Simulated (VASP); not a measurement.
NdZrS2: single point with PBE

The system is NdZrS2.

```xyz
4
Lattice="3.6324 0.0000 0.0000 -1.8162 3.1457 0.0000 0.0000 0.0000 7.2718" Properties=species:S:1:pos:R:3 pbc="T T T"
Nd    1.8162    1.0486    3.6359
Zr    1.8162    1.0486    0.0000
S     0.0000    2.0971    1.6302
S     0.0000    2.0971    5.6417
```

The cell was generated, and may not be a known phase.

| Property | Result |
| --- | --- |
| Program | VASP 6.6.1 |
| Task | single point |
| Functional | PBE |
| Potentials or basis | VASP PAW PBE potentials, release 64 (Nd, Zr_sv, S) |
| Cutoff | 520 eV |
| k mesh | 6 × 6 × 3 |
| Occupations | gaussian, width 0.2 eV |
| Spin | no spin polarisation |

The pressure is -2.5 GPa and the largest force is 0.086 eV/Å. The band gap on the k mesh is zero (bands 19 and 20 overlap by 0.09 eV).

Forces on the atoms (eV/Å):
```
Nd   0.000  0.000  0.000
Zr   0.000  0.000  0.000
S    0.000  0.000  0.086
S    0.000  0.000 -0.086
```

Stress tensor (GPa, compression positive):
```
-2.99  0.00  0.00
 0.00 -2.99  0.00
 0.00  0.00 -1.41
```

Levels at points of the mesh, in eV from the Fermi level:
| k point | band 16 | band 17 | band 18 | band 19 | band 20 | band 21 |
| --- | --- | --- | --- | --- | --- | --- |
| (0.00, 0.00, 0.00) | -2.77 | -1.73 | -0.22 | 0.11 | 0.11 | 0.11 |
| (0.50, 0.00, 0.00) | -3.14 | -1.45 | 0.00 | 0.04 | 0.05 | 0.14 |

Run time: 46 s on 1 thread of Intel(R) Xeon(R) 6975P-C (Granite Rapids), with other jobs on the host, peak memory 0.21 GiB.

Caveat: spin-orbit coupling is left out, which moves the levels of the heavy elements; the run has no spin polarisation; semilocal functionals describe open f shells poorly, which spoils levels, moments and volumes. With open d or f shells a metallic result of PBE can be an artefact of self-interaction; +U or a hybrid may open a gap.
